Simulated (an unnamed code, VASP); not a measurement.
**ScTi3N3 in VASP and in the unnamed code**

```
CELL_PARAMETERS angstrom
3.05496 0.00027 0.00021
0.00028 3.05485 -0.00001
0.00060 -0.00001 8.55196
ATOMIC_POSITIONS crystal
Sc 0.00002 0.00001 0.99999
Ti 0.50021 0.50011 0.75596
Ti 0.99999 0.00000 0.50000
Ti 0.49995 0.49998 0.24405
N 0.00007 0.00000 0.73833
N 0.49994 0.49995 0.00001
N 0.99983 0.99994 0.26165
```

Change from the starting cell: cell x1, atoms moved at random (sigma 0.15 Å) and cell strained at random (1.5 %), then relaxed without symmetry.

Alike in both runs: functional PBE; k mesh 8 × 8 × 4; occupations gaussian, width 0.2 eV; no spin polarisation.

The unnamed code relaxed the structure, and its values are those at the end. VASP's run is a single point on that final structure, the one shown.

```csv
,VASP,unnamed code
version,VASP 6.6.1,unnamed code
potentials or method,"VASP PAW PBE potentials, release 64 (Sc_sv, Ti_sv, N)","scalar-relativistic, plane waves, PAW"
plane-wave cutoff (eV),520,420
valence electrons in the cell,62,62
```

VASP gave:

| Property | Result |
| --- | --- |
| gap on the k mesh at the Fermi level (eV) | none |
| pressure (GPa) | 0.4 |
| rms of the force components (eV/Å) | 0.011 |

Task: Estimate the unnamed code's values.

Result: gap on the k mesh at the Fermi level (eV): none; pressure (GPa): -0.1; rms of the force components (eV/Å): 0.004.

A gap of «none» marks a metal or a gap that the smearing closes.

Run times:

|  | VASP | unnamed code |
| --- | --- | --- |
| wall time | not given | 139 s |
| run on | 1 core | 1 thread |
| processor | Intel Xeon 6975P-C (Granite Rapids) | Intel Xeon 6975P-C (Granite Rapids) |
| launch command | `mpirun -np 1 vasp_std > vasp.out` | `dft run input.yaml --threads 1 --pin off --max-ram 2560MiB --backend cpu --events-out ev --progress --plain --runs-dir out` |

Each run was timed once on a host shared with other jobs, which can slow it. The unnamed code's time covers its whole relaxation, of 7 steps. The unnamed code was a development build. These times show the scale of the cost.
